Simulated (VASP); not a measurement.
# C (Fmmm) in VASP: notebook

The runs below take C through single point, with r2SCAN.

All numbers are computed with VASP 6.6.1; they aren't measurements. Logs are shortened: lines on timing, memory, paths and dates and some standing lists are left out, and cuts for length are marked.

## 1. The cell of the first run

The structure is orthorhombic, space group Fmmm (No. 69). Conventional cell: a = 2.493 Å, b = 4.254 Å, c = 7.124 Å, α = 90.00°, β = 90.00°, γ = 90.00°. Within 1.9 Å of C (site symmetry m2m) lie 3 C at 1.42 to 1.43 Å.

## 2. Single point, r2SCAN (strain +0.0150 x Voigt [1, 0, 0, 0, 0, 0])

POSCAR reads:

```
C
1.0
    0.0000000000      2.1267565393      3.5617636578
    1.2463400224      0.0000000000      3.5617636578
    1.2463400224      2.1267565393      0.0000000000
C
2
Direct
    0.1667039277      0.8332960723      0.1667039277
    0.8332960723      0.1667039277      0.8332960723
```

INCAR.step1 reads:

```
SYSTEM = C
ALGO     = Normal         ! electronic algorithm
EDIFF    = 1E-4           ! SCF threshold, eV
ENCUT    = 520            ! plane-wave cutoff, eV
GGA      = PE             ! functional
ISMEAR   = 0              ! smearing method
LASPH    = .TRUE.         ! aspherical terms in the spheres
LCHARG   = .FALSE.        ! write CHGCAR
LREAL    = .FALSE.        ! projectors in reciprocal space
LWAVE    = .TRUE.         ! write WAVECAR
NBANDS   = 11             ! bands
NELM     = 60             ! most SCF steps
PREC     = Accurate       ! precision mode
SIGMA    = 0.05           ! smearing width, eV
```

INCAR.step2 reads:

```
SYSTEM = C
ALGO     = Normal         ! electronic algorithm
EDIFF    = 1E-6           ! SCF threshold, eV
ENCUT    = 520            ! plane-wave cutoff, eV
ISIF     = 2              ! what is computed and relaxed
ISMEAR   = 0              ! smearing method
ISTART   = 1            
LASPH    = .TRUE.         ! aspherical terms in the spheres
LCHARG   = .TRUE.         ! write CHGCAR
LELF     = .TRUE.         ! ELF
LMIXTAU  = .TRUE.       
LREAL    = .FALSE.        ! projectors in reciprocal space
LVHAR    = .TRUE.       
LWAVE    = .FALSE.        ! write WAVECAR
METAGGA  = R2SCAN         ! meta-GGA
NBANDS   = 11             ! bands
NELM     = 60             ! most SCF steps
PREC     = Accurate       ! precision mode
SIGMA    = 0.05           ! smearing width, eV
```

KPOINTS reads:

```
k-points
0
G
  14 14 14
  0 0 0
```

Potentials or basis: VASP PAW PBE potentials, release 64 (C).

Launch:

```console
> cat potpaw_PBE.64/C/POTCAR > POTCAR
> cp INCAR.step1 INCAR
> mpirun -np 1 vasp_std > vasp.out
> cp INCAR.step2 INCAR
> mpirun -np 1 vasp_std > vasp.out
```

OUTCAR:

```text
SYSTEM = C
   EDIFF = 1E-6
   ENCUT = 520
   ISIF = 2
   ISMEAR = 0
   ISTART = 1
   LASPH = .TRUE.
   LREAL = .FALSE.
   METAGGA = R2SCAN
   NELM = 60
   PREC = Accurate

 ion  position               nearest neighbor table
   1  0.167  0.833  0.167-   2 1.42   2 1.43   2 1.43
   2  0.833  0.167  0.833-   1 1.42   1 1.43   1 1.43

  LATTYP: Found a face centered orthorhombic cell.
 ALAT       =     2.4926800448
 B/A-ratio  =     1.7064015446
 C/A-ratio  =     2.8577784503

  Lattice vectors:

 A1 = (   0.0000000000,   2.1267565393,   3.5617636578)
 A2 = (   1.2463400224,   0.0000000000,   3.5617636578)
 A3 = (   1.2463400224,   2.1267565393,   0.0000000000)

Analysis of symmetry for initial positions (statically):
=====================================================================
 Subroutine PRICEL returns:
 Original cell was already a primitive cell.

 Routine SETGRP: Setting up the symmetry group for a
 face centered orthorhombic supercell.

 Subroutine GETGRP returns: Found  8 space group operations
 (whereof  8 operations were pure point group operations)
 out of a pool of  8 trial point group operations.

The static configuration has the point symmetry D_2h.

Analysis of symmetry for dynamics (positions and initial velocities):
=====================================================================
 Subroutine PRICEL returns:
 Original cell was already a primitive cell.

 Routine SETGRP: Setting up the symmetry group for a
 face centered orthorhombic supercell.

 Subroutine GETGRP returns: Found  8 space group operations
 (whereof  8 operations were pure point group operations)
 out of a pool of  8 trial point group operations.

The dynamic configuration has the point symmetry D_2h.

 Subroutine INISYM returns: Found  8 space group operations
 (whereof  8 operations are pure point group operations),
 and found     1 'primitive' translations

----------------------------------------------------------------------------------------

                                     Primitive cell

  volume of cell :      18.8821

  direct lattice vectors                    reciprocal lattice vectors
     0.000000000  2.126756539  3.561763658    -0.401174632  0.235099783  0.140379893
     1.246340022  0.000000000  3.561763658     0.401174632 -0.235099783  0.140379893
     1.246340022  2.126756539  0.000000000     0.401174632  0.235099783 -0.140379893

  length of vectors
     4.148403757  3.773529357  2.465047024     0.485715459  0.485715459  0.485715459

  position of ions in fractional coordinates (direct lattice)
     0.166703928  0.833296072  0.166703928
     0.833296072  0.166703928  0.833296072

  ion indices of the primitive-cell ions
   primitive index   ion index
                 1           1
                 2           2

----------------------------------------------------------------------------------------

 KPOINTS: k-points

Automatic generation of k-mesh.
 Grid dimensions read from file:
 generate k-points for:   14   14   14

 Generating k-lattice:

  Cartesian coordinates                     Fractional coordinates (reciprocal lattice)
    -0.028655331  0.016792842  0.010027135     0.071428571 -0.000000000  0.000000000
     0.028655331 -0.016792842  0.010027135    -0.000000000  0.071428571  0.000000000
     0.028655331  0.016792842 -0.010027135     0.000000000  0.000000000  0.071428571

  Length of vectors
     0.034693961  0.034693961  0.034693961

  Shift w.r.t. Gamma in fractional coordinates (k-lattice)
     0.000000000  0.000000000  0.000000000

 Subroutine IBZKPT returns following result:
 ===========================================

 Found    428 irreducible k-points:

 Following reciprocal coordinates:
            Coordinates               Weight
  0.000000  0.000000  0.000000      1.000000
  0.071429 -0.000000  0.000000      8.000000
  0.142857  0.000000 -0.000000      8.000000
  0.214286  0.000000  0.000000      8.000000
  0.285714 -0.000000  0.000000      8.000000
  0.357143  0.000000 -0.000000      8.000000
[... 16 lines left out ...]
  0.214286  0.142857  0.000000      8.000000
  0.285714  0.142857  0.000000      8.000000
 [... further k-points ...]
   k-points           NKPTS =    428   k-points in BZ     NKDIM =    428   number of bands    NBANDS=     11
   number of dos      NEDOS =    301   number of ions     NIONS =      2
   total plane-waves  NPLWV =  16128
   dimension x,y,z NGX =    32 NGY =   28 NGZ =   18
   dimension x,y,z NGXF=    64 NGYF=   56 NGZF=   36
   ions per type =               2
   NGX,Y,Z   is equivalent  to a cutoff of  12.82, 12.34, 12.14 a.u.
   NGXF,Y,Z  is equivalent  to a cutoff of  25.65, 24.67, 24.28 a.u.
 SYSTEM =  C
   PREC   = accura    normal or accurate (medium, high low for compatibility)
   ISTART =      1    job   : 0-new  1-cont  2-samecut
   ICHARG =      0    charge: 1-file 2-atom 10-const
   ISPIN  =      1    spin polarized calculation?
   LNONCOLLINEAR =      F non collinear calculations
   LSORBIT =      F    spin-orbit coupling
   LASPH  =      T    aspherical Exc in radial PAW
   ENCUT  =  520.0 eV  38.22 Ry    6.18 a.u.   7.71  7.02  4.58*2*pi/ulx,y,z
   NELM   =     60;   NELMIN=  2; NELMDL=  0     # of ELM steps
   EDIFF  = 0.1E-05   stopping-criterion for ELM
   LREAL  =      F    real-space projection
   EDIFFG = 0.1E-04   stopping-criterion for IOM
   NSW    =      0    number of steps for IOM
   IBRION =     -1    ionic relax: 0-MD 1-quasi-New 2-CG
   NFREE  =      0    steps in history (QN), initial steepest desc. (CG)
   ISIF   =      2    stress and relaxation
   ISYM   =      2    0-nonsym 1-usesym 2-fastsym
   POTIM  = 0.5000    time-step for ionic-motion
   TEBEG  =    0.0;   TEEND  =   0.0 temperature during run
   PSTRESS=    0.0 pullay stress
   NELECT =       8.0000    total number of electrons
   NUPDOWN=      -1.0000    fix difference up-down
   EMIN   =  10.00;   EMAX   =-10.00  energy-range for DOS
   EFERMI =   0.00;   METHOD = LEGACY
   ISMEAR =     0;   SIGMA  =   0.05  broadening in eV -4-tet -1-fermi 0-gaus
   EFERMI_NEDOS =   21; number of points for ismear=-14 and -15
   IALGO  =     38    algorithm
   IMIX   =      4    mixing-type and parameters
     AMIX     =   0.40;   BMIX     =  1.00
     AMIX_MAG =   1.60;   BMIX_MAG =  1.00
  volume/ion in A,a.u.               =       9.44        63.71
  Fermi-wavevector in a.u.,A,eV,Ry     =   1.229575  2.323560 20.570032  1.511855
  Thomas-Fermi vector in A             =   2.364457
   LORBIT       =      0    0 simple, 1 ext, 2 COOP (PROOUT), +10 PAW based schemes
   METAGGA = R2SCAN    functional components
   LHFCALC =     F    Hartree Fock is set to
   AEXX    =    0.0000 exact exchange contribution
   IVDW    =     0    specifies the selected vdW correction
   LEPSILON=     F    determine dielectric tensor
   LRPA    =     F    only Hartree local field effects (RPA)
 non-spin polarized calculation
 Gauss-broadening in eV      SIGMA  =   0.05
  energy-cutoff  :      520.00
  volume of cell :       18.88
 maximum number of plane-waves:       526
   NGX = 15   NGY = 13   NGZ =  9

 number of electron       8.0000001 magnetization

 Free energy of the ion-electron system (eV)
  ---------------------------------------------------
  ext. energy  EPLUGINS =         0.00000000
  ---------------------------------------------------
  free energy    TOTEN  =       -19.86365117 eV

  energy without entropy =      -19.86365117  energy(sigma->0) =      -19.86365117

 E-fermi :   4.2369     XC(G=0): -10.6678

 val. band max:        4.0486520071   @ k =   0.5000  -0.1429   0.3571
 cond. band min:       4.5487052946   @ k =   0.5000  -0.1429   0.3571
 fundamental gap:      0.5000532875
 Fermi energy:         4.2369346005

 k-point     1 :       0.0000    0.0000    0.0000
  band No.  band energies     occupation
      1     -16.7002      2.00000
      2      -3.1344      2.00000
      3       0.8124      2.00000
      4       0.8598      2.00000
      5       8.0725      0.00000
      6      12.5073      0.00000
      7      12.7741      0.00000
      8      16.2260      0.00000
      9      16.8581      0.00000
     10      27.7535      0.00000
     11      28.7361      0.00000

 k-point     2 :       0.0714   -0.0000    0.0000
  band No.  band energies     occupation
      1     -16.5717      2.00000
      2      -3.0117      2.00000
      3       0.2980      2.00000
      4       0.5891      2.00000
      5       8.2787      0.00000
      6      12.6625      0.00000
      7      13.2607      0.00000
      8      15.7448      0.00000
      9      17.0916      0.00000
     10      28.0619      0.00000
     11      28.1878      0.00000

 k-point     3 :       0.1429    0.0000   -0.0000
  band No.  band energies     occupation
      1     -16.1875      2.00000
      2      -2.6437      2.00000
      3      -1.0658      2.00000
      4      -0.0554      2.00000
      5       8.8933      0.00000
      6      12.7709      0.00000
      7      14.4310      0.00000
      8      14.6949      0.00000
      9      17.8851      0.00000
     10      26.2989      0.00000
     11      29.1873      0.00000

 k-point     4 :       0.2143    0.0000    0.0000
  band No.  band energies     occupation
      1     -15.5519      2.00000
      2      -2.8828      2.00000
      3      -2.0323      2.00000
      4      -0.8358      2.00000
      5       9.8945      0.00000
      6      12.5819      0.00000
      7      12.6394      0.00000
      8      16.7658      0.00000
      9      19.1928      0.00000
     10      24.3796      0.00000
     11      29.1120      0.00000

 k-point     5 :       0.2857   -0.0000    0.0000
  band No.  band energies     occupation
      1     -14.6729      2.00000
      2      -4.8644      2.00000
      3      -1.5662      2.00000
      4      -1.1886      2.00000
      5      10.4012      0.00000
      6      11.3305      0.00000
      7      12.3923      0.00000
      8      19.1869      0.00000
      9      20.6032      0.00000
     10      22.8759      0.00000
     11      27.9806      0.00000
[... 211 lines left out ...]
 k-point    21 :      -0.0714    0.0714    0.0000
  band No.  band energies     occupation
      1     -16.1962      2.00000
      2      -2.5579      2.00000
      3      -1.0640      2.00000
      4      -0.0553      2.00000
      5       8.6831      0.00000
      6      12.7725      0.00000
      7      14.4189      0.00000
      8      14.6931      0.00000
      9      17.8935      0.00000
     10      26.3318      0.00000
     11      29.2104      0.00000

 k-point    22 :       0.1429    0.1429    0.0000
  band No.  band energies     occupation
      1     -16.6665      2.00000
      2      -3.4577      2.00000
      3       0.8084      2.00000
      4       0.8610      2.00000
      5       8.9000      0.00000
      6      12.4945      0.00000
      7      12.7743      0.00000
      8      16.2457      0.00000
      9      16.8454      0.00000
     10      27.3526      0.00000
     11      27.6860      0.00000

 k-point    23 :       0.2143    0.1429    0.0000
  band No.  band energies     occupation
      1     -16.5234      2.00000
      2      -3.4634      2.00000
      3       0.2921      2.00000
      4       0.5891      2.00000
      5       9.4786      0.00000
      6      12.6479      0.00000
      7      13.2597      0.00000
      8      15.7884      0.00000
      9      17.0668      0.00000
     10      26.5399      0.00000
     11      28.0313      0.00000

 k-point    24 :       0.2857    0.1429    0.0000
  band No.  band energies     occupation
      1     -16.1278      2.00000
      2      -3.1850      2.00000
      3      -1.0780      2.00000
      4      -0.0558      2.00000
      5      10.4050      0.00000
      6      12.7632      0.00000
      7      14.5155      0.00000
      8      14.7076      0.00000
      9      17.8271      0.00000
     10      25.4859      0.00000
     11      28.7266      0.00000

 [... further k-points ...]

------------------------ aborting loop because EDIFF is reached ----------------------------------------

  FORCE on cell =-STRESS in cart. coord.  units (eV):
  Direction    XX          YY          ZZ          XY          YZ          ZX
  --------------------------------------------------------------------------------------
  -------------------------------------------------------------------------------------
  Total       -1.6775762     -0.1321089     -0.0046003      0.0000000      0.0000000      0.0000000
  in kB     -142.3453978    -11.2096816     -0.3903399      0.0000000      0.0000000      0.0000000
  external PRESSURE =     -51.3151398 kB  Pullay stress =       0.0000000 kB

 VOLUME and BASIS-vectors are now :
 -----------------------------------------------------------------------------
  energy-cutoff  :      520.00
  volume of cell :       18.88
      direct lattice vectors                 reciprocal lattice vectors
     0.000000000  2.126756539  3.561763658    -0.401174632  0.235099783  0.140379893
     1.246340022  0.000000000  3.561763658     0.401174632 -0.235099783  0.140379893
     1.246340022  2.126756539  0.000000000     0.401174632  0.235099783 -0.140379893

 POSITION                                       TOTAL-FORCE (eV/Angst)
 -----------------------------------------------------------------------------------
      1.24634      0.70908      3.56176         0.000000      0.160614      0.000000
      1.24634      3.54444      3.56176         0.000000     -0.160614      0.000000
 -----------------------------------------------------------------------------------
    total drift:                               -0.000000     -0.000000      0.000000

  FREE ENERGIE OF THE ION-ELECTRON SYSTEM (eV)
  ---------------------------------------------------
  free  energy   TOTEN  =       -19.8636511652 eV

  energy  without entropy=      -19.8636511652  energy(sigma->0) =      -19.86365117
```

It took 3.8 min on 1 thread of Intel Xeon Platinum 8488C (Sapphire Rapids), shared host; peak memory 0.19 GiB.

Results:

| Quantity | Value |
| --- | --- |
| Free energy | -19.8637 eV |
| Pressure | -5.1 GPa |
| Largest force | 0.161 eV/Å |

Forces on the atoms (eV/Å):
```
C    0.000  0.161  0.000
C    0.000 -0.161  0.000
```

Stress tensor (GPa, compression positive):
```
-14.23   0.00   0.00
  0.00  -1.12   0.00
  0.00   0.00  -0.04
```

Caveat: the cell differs from its parent crystal (strain +0.0150 x Voigt [1, 0, 0, 0, 0, 0]); the stress differs along the axes, from -14 to -0 GPa; the PAW data sets were made with another functional, which shifts forces and pressure a little.

(Continued in part 2 of 2.)
